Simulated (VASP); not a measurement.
# ScAlN2 (P3m1) in VASP: G0W0 quasiparticle levels with PBE

Aim: the G0W0 quasiparticle levels of ScAlN2 with PBE.

Program: VASP 6.6.1. These are calculated values, not measurements. Logs are shortened: lines on timing, memory, paths and dates and some standing lists are left out, and cuts for length are marked.

**1. The cell of the first run**

Symmetry: P3m1, No. 156, trigonal system. The conventional cell has a = 3.322 Å, b = 3.322 Å, c = 5.167 Å, α = 90.00°, β = 90.00°, γ = 120.00°. Al (site symmetry 3m) has 4 N at 1.88 to 1.98 Å within 2.5 Å. Sc (site symmetry 3m) has 4 N at 2.02 to 2.16 Å within 2.7 Å. Within 2.5 Å of N (site symmetry 3m) lie 1 Al at 1.88 Å and 3 Sc at 2.02 Å. Within 2.6 Å of N (site symmetry 3m) lie 3 Al at 1.98 Å and 1 Sc at 2.16 Å.

**2. G0W0 quasiparticle levels, PBE**

File POSCAR:

```
ScAlN2
1.0
    3.3222976056      0.0000000000      0.0000000000
   -1.6611488028      2.8771941254      0.0000000000
    0.0000000000      0.0000000000      5.1666431254
Al Sc N
1 1 2
Direct
    0.3333333333      0.6666666667     -0.0010057898
    0.6666666667      0.3333333333      0.4856997084
    0.3333333333      0.6666666667      0.3620601103
    0.6666666667      0.3333333333      0.9032459711
```

File INCAR.step1:

```
PREC = Accurate ; ENCUT = 500
EDIFF = 1E-8 ; ISMEAR = 0
SIGMA = 0.01 ; LREAL = False
LASPH = True ; NELM = 100
ALGO = Normal ; LWAVE = True
LCHARG = False ; GGA = PE
```

File INCAR.step2:

```
PREC = Accurate ; ENCUT = 500
EDIFF = 1E-8 ; ISMEAR = 0
SIGMA = 0.01 ; LREAL = False
LASPH = True ; NELM = 1
ALGO = Exact ; LWAVE = True
LCHARG = False ; GGA = PE
NBANDS = 159 ; LOPTICS = True
ISTART = 1
```

File INCAR.step3:

```
PREC = Accurate ; ENCUT = 500
EDIFF = 1E-8 ; ISMEAR = 0
SIGMA = 0.01 ; LREAL = False
LASPH = True ; ALGO = EVGW0
LWAVE = False ; LCHARG = False
GGA = PE ; NELMGW = 1
NBANDS = 159 ; ENCUTGW = 120.0
NOMEGA = 96 ; PRECFOCK = Fast
ISTART = 1 ; NBANDSGW = 20
OMEGAMAX = 20
```

File KPOINTS:

```
regular mesh
0
Gamma
  6 6 4
```

Potentials or basis: VASP PAW PBE potentials, release 64 (Al_GW, Sc_sv_GW, N_GW).

Launch:

```
cat potpaw_PBE.64/Al_GW/POTCAR potpaw_PBE.64/Sc_sv_GW/POTCAR potpaw_PBE.64/N_GW/POTCAR > POTCAR
cp INCAR.step1 INCAR
mpirun -np 1 vasp_std > vasp.out
cp INCAR.step2 INCAR
mpirun -np 1 vasp_std > vasp.out
cp INCAR.step3 INCAR
mpirun -np 1 vasp_std > vasp.out
```

OUTCAR:

```text
PREC = Accurate
   ENCUT = 500
   EDIFF = 1E-8
   ISMEAR = 0
   LREAL = False
   LASPH = True
   GGA = PE
   NELMGW = 1
   ENCUTGW = 120.0
   PRECFOCK = Fast
   ISTART = 1

 ion  position               nearest neighbor table
   1  0.333  0.667  0.999-   3 1.88   4 1.98   4 1.98   4 1.98
   2  0.667  0.333  0.486-   3 2.02   3 2.02   3 2.02   4 2.16
   3  0.333  0.667  0.362-   1 1.88   2 2.02   2 2.02   2 2.02
   4  0.667  0.333  0.903-   1 1.98   1 1.98   1 1.98   2 2.16

  LATTYP: Found a hexagonal cell.
 ALAT       =     3.3222976056
 C/A-ratio  =     1.5551415733

  Lattice vectors:

 A1 = (   3.3222976056,   0.0000000000,   0.0000000000)
 A2 = (  -1.6611488028,   2.8771941254,   0.0000000000)
 A3 = (   0.0000000000,   0.0000000000,   5.1666431254)

Analysis of symmetry for initial positions (statically):
=====================================================================
 Subroutine PRICEL returns:
 Original cell was already a primitive cell.

 Routine SETGRP: Setting up the symmetry group for a
 hexagonal supercell.

 Subroutine GETGRP returns: Found  6 space group operations
 (whereof  6 operations were pure point group operations)
 out of a pool of 24 trial point group operations.

The static configuration has the point symmetry C_3v.

Analysis of symmetry for dynamics (positions and initial velocities):
=====================================================================
 Subroutine PRICEL returns:
 Original cell was already a primitive cell.

 Routine SETGRP: Setting up the symmetry group for a
 hexagonal supercell.

 Subroutine GETGRP returns: Found  6 space group operations
 (whereof  6 operations were pure point group operations)
 out of a pool of 24 trial point group operations.

The dynamic configuration has the point symmetry C_3v.

 Subroutine INISYM returns: Found  6 space group operations
 (whereof  6 operations are pure point group operations),
 and found     1 'primitive' translations

----------------------------------------------------------------------------------------

                                     Primitive cell

  volume of cell :      49.3874

  direct lattice vectors                    reciprocal lattice vectors
     3.322297606  0.000000000  0.000000000     0.300996515  0.173780419  0.000000000
    -1.661148803  2.877194125  0.000000000     0.000000000  0.347560838  0.000000000
     0.000000000  0.000000000  5.166643125     0.000000000  0.000000000  0.193549269
[... 45 lines left out ...]
  0.000000  0.000000  0.000000      1.000000
  0.166667 -0.000000  0.000000      6.000000
  0.333333 -0.000000  0.000000      6.000000
  0.500000 -0.000000  0.000000      3.000000
  0.166667  0.166667  0.000000      6.000000
  0.333333  0.166667  0.000000     12.000000
[... 16 lines left out ...]
  0.333333  0.166667  0.500000     12.000000
  0.333333  0.333333  0.500000      2.000000
   k-points           NKPTS =     24   k-points in BZ     NKDIM =    144   number of bands    NBANDS=    159
   number of dos      NEDOS =    301   number of ions     NIONS =      4
   total plane-waves  NPLWV =  23040
   dimension x,y,z NGX =    24 NGY =   24 NGZ =   40
   dimension x,y,z NGXF=    48 NGYF=   48 NGZF=   80
   ions per type =               1   1   2
   NGX,Y,Z   is equivalent  to a cutoff of  12.01, 12.01, 12.87 a.u.
   NGXF,Y,Z  is equivalent  to a cutoff of  24.02, 24.02, 25.74 a.u.
 SYSTEM =  unknown system
   PREC   = accura    normal or accurate (medium, high low for compatibility)
   ISTART =      1    job   : 0-new  1-cont  2-samecut
   ICHARG =      0    charge: 1-file 2-atom 10-const
   ISPIN  =      1    spin polarized calculation?
   LNONCOLLINEAR =      F non collinear calculations
   LSORBIT =      F    spin-orbit coupling
   LASPH  =      T    aspherical Exc in radial PAW
   ENCUT  =  500.0 eV  36.75 Ry    6.06 a.u.   6.06  6.06  9.42*2*pi/ulx,y,z
   NELM   =     60;   NELMIN=  2; NELMDL=  0     # of ELM steps
   EDIFF  = 0.1E-07   stopping-criterion for ELM
   LREAL  =      F    real-space projection
   EDIFFG = 0.1E-06   stopping-criterion for IOM
   NSW    =      0    number of steps for IOM
   IBRION =     -1    ionic relax: 0-MD 1-quasi-New 2-CG
   NFREE  =      0    steps in history (QN), initial steepest desc. (CG)
   ISIF   =      0    stress and relaxation
   ISYM   =      3    0-nonsym 1-usesym 2-fastsym
   POTIM  = 0.5000    time-step for ionic-motion
   TEBEG  =    0.0;   TEEND  =   0.0 temperature during run
   PSTRESS=    0.0 pullay stress
   NELECT =      24.0000    total number of electrons
   NUPDOWN=      -1.0000    fix difference up-down
   EMIN   =  10.00;   EMAX   =-10.00  energy-range for DOS
   EFERMI =   0.00;   METHOD = LEGACY
   ISMEAR =     0;   SIGMA  =   0.01  broadening in eV -4-tet -1-fermi 0-gaus
   EFERMI_NEDOS =   21; number of points for ismear=-14 and -15
   IALGO  =     38    algorithm
   IMIX   =      4    mixing-type and parameters
     AMIX     =   0.40;   BMIX     =  1.00
     AMIX_MAG =   1.60;   BMIX_MAG =  1.00
  volume/ion in A,a.u.               =      12.35        83.32
  Fermi-wavevector in a.u.,A,eV,Ry     =   1.287083  2.432234 22.539172  1.656582
  Thomas-Fermi vector in A             =   2.419119
   LORBIT       =      0    0 simple, 1 ext, 2 COOP (PROOUT), +10 PAW based schemes
   GGA     = PE    functional components
   LHFCALC =     T    Hartree Fock is set to
   PRECFOCK=fast      Normal, Fast or Accurate (Low or Medium for compatibility)
   ENCUT4O =  -1.0   cutoff for four orbital integrals eV
   NKREDX  =     1    reduce k-point grid by
   NKREDY  =     1    reduce k-point grid by
   NKREDZ  =     1    reduce k-point grid by
   AEXX    =    1.0000 exact exchange contribution
   HFSCREEN=    0.0000 screening length (either q_TF or 0.3 A-1)
   HFSCREENC=   0.0000 screening length for correlation (either q_TF or 0.3 A-1)
   ENCUTFOCK=  -1.0 apply spherical cutoff to Coloumb kernel
   IVDW    =     0    specifies the selected vdW correction
   LEPSILON=     F    determine dielectric tensor
   LRPA    =     F    only Hartree local field effects (RPA)
   LRPAFORCE           =     F    calculate RPA forces
   ENCUTGW             = 120.0    cutoff for response function in eV
   ENCUTGWSOFT         =  96.0    soft cutoff for Coulomb kernel in GW response function in eV
   ENCUTLF             =  -1.0    cutoff for local field effects
   NELMGW              =     1    number of iterations in solving QP/BSE equation
   NELMHF              =     1    number of iterations in the inner HF iteration
   NKREDLFX            =     1    NKREDLFY  =   1   NKREDLFZ  =   1
 non-spin polarized calculation
 Gauss-broadening in eV      SIGMA  =   0.01
  energy-cutoff  :      500.00
  volume of cell :       49.39
 maximum number of plane-waves:      1272
  NGX = 14; NGY = 14; NGZ = 24
   NGX = 13   NGY = 13   NGZ = 19
 maximum number of plane-waves:       156
 NGX is ok and might be reduce to    14

 QP shifts <psi_nk| G(iteration)W_0 |psi_nk>: iteration 1
 for sc-GW calculations column KS-energies equals QP-energies in previous step
 and V_xc(KS)=  KS-energies - (<T + V_ion + V_H > + <T+V_H+V_ion>^1  + <V_x>^1)

 k-point   1 :       0.0000    0.0000    0.0000
  band No.  KS-energies  QP-energies   sigma(KS)   V_xc(KS)     V^pw_x(r,r')   Z            occupation Imag(sigma)

      1     -41.9203     -43.0921     -24.9025     -22.9340     -38.2072       0.5953       2.0000       0.9586
      2     -20.6932     -21.7862     -23.5337     -21.9020     -31.1566       0.6699       2.0000       0.4386
      3     -20.4904     -21.6235     -23.8665     -22.2054     -31.3894       0.6821       2.0000       0.4380
      4     -20.4904     -21.6235     -23.8665     -22.2054     -31.3894       0.6821       2.0000       0.4380
      5      -8.8275      -9.7888     -16.6623     -15.2087     -24.7847       0.6613       2.0000       0.9681
      6      -6.9824      -8.0036     -18.4755     -17.0298     -26.1553       0.7064       2.0000       0.8985
[... 551 lines left out ...]
      6      -6.7682      -7.8010     -18.8013     -17.3982     -26.3350       0.7361       2.0000       0.9496
[... 12 lines left out ...]
     19      13.5023      14.4145     -12.0381     -13.2846      -6.2744       0.7318       0.0000      -0.1516
     20      15.7075      16.7941     -12.6812     -14.1456      -7.0709       0.7420       0.0000      -0.1803
```

It took 47 min on 1 thread of Intel Xeon Platinum 8488C (Sapphire Rapids), shared host; peak memory 1 GiB.

Results:

```yaml
Quasiparticle_gap: 4.09 eV
Least_direct_quasiparticle_gap: 4.49 eV
Band_gap_of_the_starting_levels_on_the_mesh: 3.21 eV
Least_direct_gap_of_the_starting_levels_on_the_mesh: 3.21 eV
```

Caveat: the k points lie up to 0.36 Å⁻¹ apart; bands, screening cutoff and mesh are small and nothing is extrapolated, so the quasiparticle values aren't converged.
